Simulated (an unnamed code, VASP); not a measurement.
## Two plane-wave programs on Sn

```
Sn
1.0
    -2.76373    2.76373    1.59930
     2.76373   -2.76373    1.59930
     2.76373    2.76373   -1.59930
Sn
2
Cartesian
  0.0000 2.7637 0.7997
  0.0000 0.0000 0.0000
```

Change from the starting cell: strain -0.0600 x Voigt [1, 1, 0, 0, 0, 0], atoms carried along.

Alike in both runs: task single point; functional PBEsol; k mesh 16 × 16 × 16; occupations gaussian, width 0.15 eV; no spin polarisation.

|  | VASP | unnamed code |
| --- | --- | --- |
| version | VASP 6.6.1 | unnamed code |
| potentials or method | VASP PAW PBE potentials, release 64 (Sn_d) | scalar-relativistic, plane waves, PAW |
| plane-wave cutoff (eV) | 520 | 420 |
| valence electrons in the cell | 28 | 28 |

|  | VASP | unnamed code | unnamed code less VASP |
| --- | --- | --- | --- |
| gap on the k mesh at the Fermi level (eV) | none | none | - |
| pressure (GPa) | 7.2 | 7.2 | +0.03 |
| traceless stress, the component that is largest in VASP (GPa) | -3.90 | -3.89 | +0.002 |

VASP's potentials were made for PBE, not for PBEsol. A gap of «none» marks a metal or a gap that the smearing closes. With one functional, cell and mesh, what is left measures potentials, basis and numerics.

Cost of the runs:

- unnamed code: 12 s of wall time on 1 thread of an Intel Xeon Platinum 8488C (Sapphire Rapids), started by `dft run input.yaml --threads 1 --pin off --max-ram 2560MiB --backend cpu --events-out ev --progress --plain --runs-dir out`.

Each time is that of a single run on a host shared with other jobs, which can slow it. A time includes anything else that the run computed. The unnamed code was a development build.
